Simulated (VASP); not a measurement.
A run of VASP 6.6.1:

INCAR

```
  PREC = Accurate
  ENCUT = 400
  EDIFF = 1E-6
  ISMEAR = -1
  SIGMA = 0.02
  LREAL = F
  LASPH = T
  NELM = 120
  ALGO = Normal
  ISIF = 2
  LWAVE = F
  LCHARG = F
  LDIPOL = T
  IDIPOL = 3
  DIPOL = 0.5 0.5 0.500
  GGA = PE
  NBANDS = 11
  GGA_COMPAT = F
  NELMDL = -8
```

KPOINTS

```
regular mesh
0
Gamma
  10 10 1
```

Contents of POSCAR:

```
H2Se
1.0
    3.4621549415      0.0000000000      0.0000000000
   -1.7310774708      2.9983141312      0.0000000000
    0.0000000000      0.0000000000     17.4134000000
H Se
2 1
Direct
    0.6666666665      0.8333333335      0.4594157706
    0.3333333335      0.1666666665      0.5405842294
    0.9999999995      0.5000000005      0.4999999998
```

Potentials or basis: VASP PAW PBE potentials, release 64 (H, Se).

The run is started by

```sh
$ cat potpaw_PBE.64/H/POTCAR potpaw_PBE.64/Se/POTCAR > POTCAR
$ mpirun -np 1 vasp_std > vasp.out
```

Hardware: 1 thread of Intel Xeon 8481C (shared host).

Problem. How long does it take, and how much memory?

Solution. Wall time 30 s on 1 thread of Intel Xeon 8481C, with other jobs on the host, peak memory 0.24 GiB. Counts: scf iterations 22, k points 14.
